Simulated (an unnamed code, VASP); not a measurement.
# KBr in VASP and in the unnamed code

File POSCAR:

```
KBr
1.0
    0.0000000000      2.9632500000      3.2925000000
    2.9632500000      0.0000000000      3.2925000000
    2.9632500000      2.9632500000      0.0000000000
K Br
1 1
Direct
    0.0000000000      0.0000000000      0.0000000000
    0.5000000000      0.5000000000      0.5000000000
```

INCAR.step1

```
SYSTEM = KBr
ALGO = Normal
EDIFF = 1E-4
ENCUT = 520
GGA = PE
ISMEAR = 0
LASPH = .TRUE.
LCHARG = .FALSE.
LREAL = .FALSE.
LWAVE = .TRUE.
NBANDS = 15
NELM = 80
PREC = Accurate
SIGMA = 0.05
```

Contents of INCAR.step2:

```
SYSTEM = KBr
ALGO = Normal
EDIFF = 1E-6
ENCUT = 520
ISIF = 2
ISMEAR = 0
ISTART = 1
LASPH = .TRUE.
LCHARG = .FALSE.
LMIXTAU = .TRUE.
LREAL = .FALSE.
LWAVE = .FALSE.
METAGGA = R2SCAN
NBANDS = 15
NELM = 80
PREC = Accurate
SIGMA = 0.05
```

KPOINTS

```
k-points
0
G
  6 6 6
  0 0 0
```

Input for the unnamed code:

```yaml
crystal:
  lattice:
    - [0.0, 2.96325, 3.2925]
    - [2.96325, 0.0, 3.2925]
    - [2.96325, 2.96325, 0.0]
  atoms:
    - { symbol: K, position: [0.0, 0.0, 0.0] }
    - { symbol: Br, position: [0.5, 0.5, 0.5] }
basis:
  ecutwfc: 500
kpoints:
  mp_grid: { grid: [6, 6, 6] }
hamiltonian:
  xc: r2scan
scf:
  occupations: { method: gaussian, width: 0.05 }
output:
  forces: true
  stress: true
  eigenvalues: true
```

Change from the starting cell: strain -0.1000 x Voigt [1, 1, 0, 0, 0, 0], atoms carried along.

Alike in both runs: task single point; functional r2SCAN; k mesh 6 × 6 × 6; occupations gaussian, width 0.05 eV; no spin polarisation.

```csv
,VASP,unnamed code
version,VASP 6.6.1,unnamed code
potentials or method,"VASP PAW PBE potentials, release 64 (K_sv, Br)","scalar-relativistic, plane waves, PAW"
plane-wave cutoff (eV),520,500
valence electrons in the cell,16,16
```

|  | VASP | unnamed code | unnamed code less VASP |
| --- | --- | --- | --- |
| gap on the k mesh at the Fermi level (eV) | 5.61 | 5.60 | -0.002 |
| least direct gap on the mesh (eV) | 5.61 | 5.60 | -0.002 |
| pressure (GPa) | 7.2 | 7.1 | -0.07 |
| traceless stress, the component that is largest in VASP (GPa) | -5.90 | -5.84 | +0.068 |

VASP's potentials were made for PBE, not for r2SCAN.

Run times:

|  | VASP | unnamed code |
| --- | --- | --- |
| wall time | not given | 5.1 s |
| run on | 1 core | 1 thread |
| processor | AMD EPYC 9R45 (Zen 5) | Arm Neoverse V1 |
| launch command | `mpirun -np 1 vasp_std > vasp.out` | `dft run input.yaml --threads 1 --pin off --max-ram 2560MiB --backend cpu --events-out ev --progress --plain --runs-dir out` |

Each run was timed once on a shared host, so it is rough. A run may also have computed things that aren't shown. The unnamed code was a development build.
